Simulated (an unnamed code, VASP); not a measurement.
# Rh in VASP and in the unnamed code

```xyz
8
Lattice="3.2670 0.0000 0.0000 -1.6335 2.8293 0.0000 0.0000 0.0000 10.6698" Properties=species:S:1:pos:R:3 pbc="T T T"
Rh    0.0000    0.0000    1.0003
Rh    0.0000    0.0000    6.3352
Rh    0.0000    0.0000    4.3346
Rh    0.0000    0.0000    9.6695
Rh    0.0000    1.8862    1.6672
Rh    1.6335    0.9431    7.0020
Rh    0.0000    1.8862    3.6677
Rh    1.6335    0.9431    9.0026
```

Alike in both runs: task relaxation of cell and atoms; functional PBE; k mesh 6 × 6 × 2; occupations gaussian, width 0.1 eV; no spin polarisation.

|  | VASP | unnamed code |
| --- | --- | --- |
| version | VASP 6.6.1 | unnamed code |
| potentials or method | VASP PAW PBE potentials, release 64 (Rh_pv), cutoff 600 eV | scalar-relativistic, plane waves, PAW |
| valence electrons in the cell | 120 | 136 |

```tsv
	VASP	unnamed code	unnamed code less VASP
gap on the k mesh at the Fermi level, each at its own relaxed structure (eV)	none	none	-
relaxed volume (Å³/atom)	20.82	20.88	+0.060
relaxed cell length with the largest relative difference (Å)	3.966	3.974	+0.0083
```

A gap of «none» marks a metal or a gap that the smearing closes. VASP's potentials hold 120 valence electrons a cell and the unnamed code's 136, so a difference there can come from the potentials and not from the codes.

The k mesh is coarse, so the values compare programs but aren't converged. Noted on VASP's run: the volume moved by over 15 %.
